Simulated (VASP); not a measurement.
# CoSbH4 (P-6m2) in VASP: single point with PBE

Aim: the single point of CoSbH4 with PBE.

Program: VASP 6.6.1. These are calculated values, not measurements. Logs are shortened: lines on timing, memory, paths and dates and some standing lists are left out, and cuts for length are marked.

**1. The cell of the first run**

It takes space group P-6m2 (No. 187, hexagonal). The conventional cell has a = 4.339 Å, b = 4.339 Å, c = 4.508 Å, α = 90.00°, β = 90.00°, γ = 120.00°. Within 3.2 Å of Co (site symmetry -6m2) lie 8 H at 2.25 to 3.12 Å and 3 Sb at 2.51 Å. Within 2.7 Å of Sb (site symmetry -6m2) lie 4 H at 1.86 to 2.65 Å and 3 Co at 2.51 Å. H (site symmetry 3m) has 1 H at 0.80 Å within 1.1 Å. Within 3.4 Å of H (site symmetry -6m2) lie 9 H at 2.51 to 2.54 Å and 6 Co at 3.37 Å and 6 Sb at 3.37 Å. H (site symmetry -6m2) has 2 Co at 2.25 Å and 9 H at 2.51 to 2.54 Å within 3.0 Å.

The cell was generated, and may not be a known phase.

**2. Single point, PBE, collinear spin, ferromagnetic start**

File INCAR:

```
SYSTEM = CoSbH4
PREC     = Accurate       ! precision mode
ENCUT    = 600            ! plane-wave cutoff, eV
EDIFF    = 1E-6           ! SCF threshold, eV
ISMEAR   = 0              ! smearing method
SIGMA    = 0.2            ! smearing width, eV
LREAL    = .False.        ! projectors in reciprocal space
LASPH    = .True.         ! aspherical terms in the spheres
NELM     = 200            ! most SCF steps
ALGO     = Normal         ! electronic algorithm
ISIF     = 2              ! what is computed and relaxed
LWAVE    = .False.        ! write WAVECAR
LCHARG   = .False.        ! write CHGCAR
ISPIN    = 2              ! spin polarisation
MAGMOM   = 3 0 0 0 0 0    ! initial moments
LORBIT   = 11             ! projections on sites
LMAXMIX  = 4              ! l up to which the mixer works
GGA      = PE             ! functional
NBANDS   = 22             ! bands
GGA_COMPAT= .False.
```

File KPOINTS:

```
Automatic mesh
0
Gamma
  5 5 3
  0 0 0
```

File POSCAR:

```
CoSbH4
1.0
    4.3389898154      0.0000000000      0.0000000000
   -2.1694949077      3.7576754069      0.0000000000
    0.0000000000      0.0000000000      4.5083685508
Co Sb H
1 1 4
Direct
    0.3333333333      0.6666666667      0.0000000000
    0.6666666667      0.3333333333      0.0000000000
    0.6666666667      0.3333333333      0.5885161982
    0.6666666667      0.3333333333      0.4114838018
    0.0000000000      0.0000000000      0.5000000000
    0.3333333333      0.6666666667      0.5000000000
```

Potentials or basis: VASP PAW PBE potentials, release 64 (Co, Sb, H).

On the command line:

```console
$ cat potpaw_PBE.64/Co/POTCAR potpaw_PBE.64/Sb/POTCAR potpaw_PBE.64/H/POTCAR > POTCAR
$ mpirun -np 1 vasp_std > vasp.out
```

OUTCAR:

```text
SYSTEM = CoSbH4
   PREC = Accurate
   ENCUT = 600
   EDIFF = 1E-6
   ISMEAR = 0
   LREAL = .False.
   LASPH = .True.
   NELM = 200
   ISIF = 2
   ISPIN = 2
   LORBIT = 11
   GGA = PE

 ion  position               nearest neighbor table
   1  0.333  0.667  0.000-   2 2.51   2 2.51   2 2.51
   2  0.667  0.333  0.000-   3 1.86   4 1.86   1 2.51   1 2.51   1 2.51
   3  0.667  0.333  0.589-   4 0.80   2 1.86
   4  0.667  0.333  0.411-   3 0.80   2 1.86
   5  0.000  0.000  0.500-
   6  0.333  0.667  0.500-

  LATTYP: Found a hexagonal cell.
 ALAT       =     4.3389898154
 C/A-ratio  =     1.0390364446

  Lattice vectors:

 A1 = (   4.3389898154,   0.0000000000,   0.0000000000)
 A2 = (  -2.1694949077,   3.7576754069,   0.0000000000)
 A3 = (   0.0000000000,   0.0000000000,   4.5083685508)

Analysis of symmetry for initial positions (statically):
=====================================================================
 Subroutine PRICEL returns:
 Original cell was already a primitive cell.

 Routine SETGRP: Setting up the symmetry group for a
 hexagonal supercell.

 Subroutine GETGRP returns: Found 12 space group operations
 (whereof 12 operations were pure point group operations)
 out of a pool of 24 trial point group operations.

The static configuration has the point symmetry D_3h.

Analysis of symmetry for dynamics (positions and initial velocities):
=====================================================================
 Subroutine PRICEL returns:
 Original cell was already a primitive cell.

 Routine SETGRP: Setting up the symmetry group for a
 hexagonal supercell.

 Subroutine GETGRP returns: Found 12 space group operations
 (whereof 12 operations were pure point group operations)
 out of a pool of 24 trial point group operations.

The dynamic configuration has the point symmetry D_3h.

Analysis of structural, dynamic, and magnetic symmetry:
=====================================================================
 Subroutine PRICEL returns:
 Original cell was already a primitive cell.

 Routine SETGRP: Setting up the symmetry group for a
 hexagonal supercell.

 Subroutine GETGRP returns: Found 12 space group operations
 (whereof 12 operations were pure point group operations)
 out of a pool of 24 trial point group operations.

The overall configuration has the point symmetry D_3h.

 Subroutine INISYM returns: Found 12 space group operations
 (whereof 12 operations are pure point group operations),
 and found     1 'primitive' translations

----------------------------------------------------------------------------------------

                                     Primitive cell

  volume of cell :      73.5068

  direct lattice vectors                    reciprocal lattice vectors
     4.338989815  0.000000000  0.000000000     0.230468391  0.133060987  0.000000000
    -2.169494908  3.757675407  0.000000000     0.000000000  0.266121975  0.000000000
     0.000000000  0.000000000  4.508368551     0.000000000  0.000000000  0.221809728

  length of vectors
     4.338989815  4.338989815  4.508368551     0.266121975  0.266121975  0.221809728

  position of ions in fractional coordinates (direct lattice)
     0.333333333  0.666666667  0.000000000
     0.666666667  0.333333333  0.000000000
     0.666666667  0.333333333  0.588516198
     0.666666667  0.333333333  0.411483802
     0.000000000  0.000000000  0.500000000
     0.333333333  0.666666667  0.500000000

  ion indices of the primitive-cell ions
   primitive index   ion index
                 1           1
                 2           2
                 3           3
                 4           4
                 5           5
                 6           6

----------------------------------------------------------------------------------------
[... 27 lines left out ...]
  0.000000  0.000000  0.000000      1.000000
  0.200000 -0.000000  0.000000      6.000000
  0.400000 -0.000000  0.000000      6.000000
  0.200000  0.200000  0.000000      6.000000
  0.400000  0.200000  0.000000      6.000000
  0.000000  0.000000  0.333333      2.000000
  0.200000 -0.000000  0.333333     12.000000
  0.400000 -0.000000  0.333333     12.000000
  0.200000  0.200000  0.333333     12.000000
  0.400000  0.200000  0.333333     12.000000
   k-points           NKPTS =     10   k-points in BZ     NKDIM =     10   number of bands    NBANDS=     22
   number of dos      NEDOS =    301   number of ions     NIONS =      6
   total plane-waves  NPLWV =  46656
   dimension x,y,z NGX =    36 NGY =   36 NGZ =   36
   dimension x,y,z NGXF=    72 NGYF=   72 NGZF=   72
   ions per type =               1   1   4
   NGX,Y,Z   is equivalent  to a cutoff of  13.79, 13.79, 13.27 a.u.
   NGXF,Y,Z  is equivalent  to a cutoff of  27.59, 27.59, 26.55 a.u.
 SYSTEM =  CoSbH4
   PREC   = accura    normal or accurate (medium, high low for compatibility)
   ISTART =      0    job   : 0-new  1-cont  2-samecut
   ICHARG =      2    charge: 1-file 2-atom 10-const
   ISPIN  =      2    spin polarized calculation?
   LNONCOLLINEAR =      F non collinear calculations
   LSORBIT =      F    spin-orbit coupling
   LASPH  =      T    aspherical Exc in radial PAW
   ENCUT  =  600.0 eV  44.10 Ry    6.64 a.u.   8.67  8.67  9.00*2*pi/ulx,y,z
   NELM   =    200;   NELMIN=  2; NELMDL= -5     # of ELM steps
   EDIFF  = 0.1E-05   stopping-criterion for ELM
   LREAL  =      F    real-space projection
   EDIFFG = 0.1E-04   stopping-criterion for IOM
   NSW    =      0    number of steps for IOM
   IBRION =     -1    ionic relax: 0-MD 1-quasi-New 2-CG
   NFREE  =      0    steps in history (QN), initial steepest desc. (CG)
   ISIF   =      2    stress and relaxation
   ISYM   =      2    0-nonsym 1-usesym 2-fastsym
   POTIM  = 0.5000    time-step for ionic-motion
   TEBEG  =    0.0;   TEEND  =   0.0 temperature during run
   PSTRESS=    0.0 pullay stress
   NELECT =      18.0000    total number of electrons
   NUPDOWN=      -1.0000    fix difference up-down
   EMIN   =  10.00;   EMAX   =-10.00  energy-range for DOS
   EFERMI =   0.00;   METHOD = LEGACY
   ISMEAR =     0;   SIGMA  =   0.20  broadening in eV -4-tet -1-fermi 0-gaus
   EFERMI_NEDOS =   21; number of points for ismear=-14 and -15
   IALGO  =     38    algorithm
   IMIX   =      4    mixing-type and parameters
     AMIX     =   0.40;   BMIX     =  1.00
     AMIX_MAG =   1.60;   BMIX_MAG =  1.00
  volume/ion in A,a.u.               =      12.25        82.67
  Fermi-wavevector in a.u.,A,eV,Ry     =   1.024212  1.935480 14.272653  1.049010
  Thomas-Fermi vector in A             =   2.157987
   LORBIT       =     11    0 simple, 1 ext, 2 COOP (PROOUT), +10 PAW based schemes
   GGA     = PE    functional components
   LHFCALC =     F    Hartree Fock is set to
   AEXX    =    0.0000 exact exchange contribution
   IVDW    =     0    specifies the selected vdW correction
   LEPSILON=     F    determine dielectric tensor
   LRPA    =     F    only Hartree local field effects (RPA)
 spin polarized calculation
 Gauss-broadening in eV      SIGMA  =   0.20
  energy-cutoff  :      600.00
  volume of cell :       73.51
 maximum number of plane-waves:      2469
 NGX is ok and might be reduce to    36

 number of electron      17.9999999 magnetization       2.1450275

 Free energy of the ion-electron system (eV)
  ---------------------------------------------------
  ext. energy  EPLUGINS =         0.00000000
  ---------------------------------------------------
  free energy    TOTEN  =       -19.07620699 eV

  energy without entropy =      -19.02668374  energy(sigma->0) =      -19.05144537

 E-fermi :   2.8498     XC(G=0):  -9.0795

 val. band max:        2.8181133876   @ k =   0.4000   0.2000   0.3333
 cond. band min:       2.8664920763   @ k =   0.4000   0.2000   0.0000
 fundamental gap:      0.0483786888
 Fermi energy:         2.8497971304

 spin component 1

 k-point     1 :       0.0000    0.0000    0.0000
  band No.  band energies     occupation
      1      -8.4031      1.00000
      2      -2.1476      1.00000
      3      -0.3597      1.00000
      4      -0.0418      1.00000
      5      -0.0418      1.00000
      6       0.5036      1.00000
[... 229 lines left out ...]
     20      15.1315      0.00000
     21      15.7804      0.00000
 Fermi energy:         2.8497971304

 spin component 2

 k-point     1 :       0.0000    0.0000    0.0000
  band No.  band energies     occupation
      1      -8.3465      1.00000
      2      -2.0227      1.00000
      3       0.4975      1.00000
      4       0.5942      1.00000
      5       0.7359      1.00000
      6       0.7359      1.00000
[... 229 lines left out ...]
     20      15.3837      0.00000
     21      16.0942      0.00000
 [bands above 21 left out]

------------------------ aborting loop because EDIFF is reached ----------------------------------------

  FORCE on cell =-STRESS in cart. coord.  units (eV):
  Direction    XX          YY          ZZ          XY          YZ          ZX
  --------------------------------------------------------------------------------------
  -------------------------------------------------------------------------------------
  Total       -0.1108960     -0.1108960     -0.0215119      0.0000000      0.0000000      0.0000000
  in kB       -2.4171258     -2.4171258     -0.4688808      0.0000000      0.0000000      0.0000000
  external PRESSURE =      -1.7677108 kB  Pullay stress =       0.0000000 kB

 VOLUME and BASIS-vectors are now :
 -----------------------------------------------------------------------------
  energy-cutoff  :      600.00
  volume of cell :       73.51
      direct lattice vectors                 reciprocal lattice vectors
     4.338989815  0.000000000  0.000000000     0.230468391  0.133060987  0.000000000
    -2.169494908  3.757675407  0.000000000     0.000000000  0.266121975  0.000000000
     0.000000000  0.000000000  4.508368551     0.000000000  0.000000000  0.221809728

 POSITION                                       TOTAL-FORCE (eV/Angst)
 -----------------------------------------------------------------------------------
     -0.00000      2.50512      0.00000        -0.000000     -0.000000      0.000000
      2.16949      1.25256      0.00000         0.000000     -0.000000      0.000000
      2.16949      1.25256      2.65325        -0.000000     -0.000000     -0.040293
      2.16949      1.25256      1.85512        -0.000000      0.000000      0.040293
      0.00000      0.00000      2.25418        -0.000000     -0.000000      0.000000
     -0.00000      2.50512      2.25418        -0.000000     -0.000000      0.000000
 -----------------------------------------------------------------------------------
    total drift:                                0.000001     -0.000000     -0.000000

  FREE ENERGIE OF THE ION-ELECTRON SYSTEM (eV)
  ---------------------------------------------------
  free  energy   TOTEN  =       -19.0762069892 eV

  energy  without entropy=      -19.0266837444  energy(sigma->0) =      -19.05144537

 total charge

# of ion       s       p       d       tot
------------------------------------------
    1        0.409   0.292   7.294   7.996
    2        1.168   1.254   0.060   2.483
    3        0.601   0.034   0.000   0.635
    4        0.601   0.034   0.000   0.635
    5        0.372   0.002   0.000   0.374
    6        0.414   0.003   0.000   0.417
--------------------------------------------------
tot          3.564   1.619   7.355  12.539

 magnetization (x)

# of ion       s       p       d       tot
------------------------------------------
    1        0.034   0.018   1.428   1.480
    2        0.011  -0.030  -0.001  -0.021
    3        0.003   0.001   0.000   0.004
    4        0.003   0.001   0.000   0.004
    5        0.278   0.000   0.000   0.278
    6       -0.020   0.001   0.000  -0.019
--------------------------------------------------
tot          0.309  -0.010   1.427   1.726
```

It took 64 s on 1 thread of Intel Xeon 8481C, shared host; peak memory 0.25 GiB.

Results:

```
Free energy                                           : -19.0762 eV
Pressure                                              : -0.2 GPa
Largest force                                         : 0.040 eV/Å
Net moment                                            : 2.15 μB per cell
Site moments                                          : Co +1.48; Sb -0.02; H +0.00, +0.28, -0.02 (each value once) μB
Valence electrons inside the program's atomic spheres : Co 8.00; Sb 2.48; H 0.64, 0.37, 0.42 (each value once)
```

Forces on the atoms (eV/Å):
```
Co   0.000  0.000  0.000
Sb   0.000  0.000  0.000
H    0.000  0.000 -0.040
H    0.000  0.000  0.040
H    0.000  0.000  0.000
H    0.000  0.000  0.000
```

Caveat: the k points lie up to 0.46 Å⁻¹ apart; spin-orbit coupling is left out, which moves the levels of the heavy elements; a cell with one magnetic atom can't hold antiferromagnetic order, which such compounds often take.
